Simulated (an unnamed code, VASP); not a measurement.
## GaP in VASP and in the unnamed code

```
CELL_PARAMETERS angstrom
0.00000 2.72525 2.72525
2.72525 0.00000 2.72525
2.72525 2.72525 0.00000
ATOMIC_POSITIONS crystal
Ga 0.00000 0.00000 0.00000
P 0.24817 0.25183 0.25183
```

Alike in both runs: task single point; functional LDA; k mesh 6 × 6 × 6; no spin polarisation.

|  | VASP | unnamed code |
| --- | --- | --- |
| version | VASP 6.6.1 | unnamed code |
| potentials or method | VASP PAW LDA potentials, release 64 (Ga_d, P), cutoff 520 eV | plane waves, PAW |
| occupations | gaussian, width 0.01 eV | fixed |
| valence electrons in the cell | 18 | 18 |

|  | VASP | unnamed code | unnamed code less VASP |
| --- | --- | --- | --- |
| rms of the force components (eV/Å) | 0.056 | 0.056 | 0.0000 |

LDA's correlation is that of Perdew and Zunger in VASP and of Perdew and Wang (1992) in the unnamed code. Atom by atom the forces differ by 0.000 eV/Å (rms over components).
